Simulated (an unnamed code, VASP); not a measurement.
One calculation of Y7TiN8, two programs

```xyz
16
Lattice="0.0000 4.8935 4.8935 4.8935 0.0000 4.8935 4.8935 4.8935 0.0000" Properties=species:S:1:pos:R:3 pbc="T T T"
Ti    2.4468    2.4468    2.4468
Y     4.8935    4.8935    2.4468
Y     4.8935    2.4468    4.8935
Y     7.3403    4.8935    4.8935
Y     2.4468    4.8935    4.8935
Y     4.8935    7.3403    4.8935
Y     4.8935    4.8935    7.3403
Y     7.3403    7.3403    7.3403
N     9.7870    9.7870    9.7870
N     2.4468    2.4468    0.1037
N     2.4468    0.1037    2.4468
N     4.7898    2.4468    2.4468
N     0.1037    2.4468    2.4468
N     2.4468    4.7898    2.4468
N     2.4468    2.4468    4.7898
N     4.8935    4.8935    4.8935
```

Alike in both runs: task single point; functional PBEsol; k mesh 3 × 3 × 3; occupations gaussian, width 0.05 eV; collinear spin; Hubbard terms Ti d U = 5.0 eV.

|  | VASP | unnamed code |
| --- | --- | --- |
| version | VASP 6.6.1 | unnamed code |
| potentials or method | VASP PAW PBE potentials, release 64 (Ti_sv, Y_sv, N) | scalar-relativistic, plane waves, PAW |
| plane-wave cutoff (eV) | 520 | 420 |
| valence electrons in the cell | 129 | 129 |

```tsv
	VASP	unnamed code	unnamed code less VASP
gap on the k mesh at the Fermi level (eV)	none	none	-
pressure (GPa)	-11.3	-9.2	+2.16
traceless stress, the component that is largest in VASP (GPa)	0.00	0.44	+0.443
rms of the force components (eV/Å)	0.006	0.242	+0.2359
net moment per atom (μB)	0.02	0.06	+0.039
size of the moment on the site where the two differ most (μB)	0.19	0.76	+0.576
```

VASP's potentials were made for PBE, not for PBEsol. Site moments also hang on the region over which each program counts them. The programs project onto different local orbitals, so the same U acts differently, and such runs can settle in different states. Atom by atom the forces differ by 0.236 eV/Å (rms over components). A gap of «none» marks a metal or a gap that the smearing closes. The unnamed code's warnings: filled band counts differ across k points, specified occupation not kept, symmetry narrowed by occupation matrices.

The k mesh is coarse, so the values compare programs but aren't converged.

How long it took:

|  | VASP | unnamed code |
| --- | --- | --- |
| wall time | not given | 40 s |
| run on | 1 core | 8 threads |
| processor | Intel Xeon Platinum 8488C (Sapphire Rapids) | Arm Neoverse V2 |
| launch command | `mpirun -np 1 vasp_std > vasp.out` | `dft run input.yaml --threads 8 --pin off --max-ram 16384MiB --backend cpu --events-out ev --progress --plain --runs-dir out` |

Each time is that of a single run on a host shared with other jobs, which can slow it. A time includes anything else that the run computed. The unnamed code was a development build.
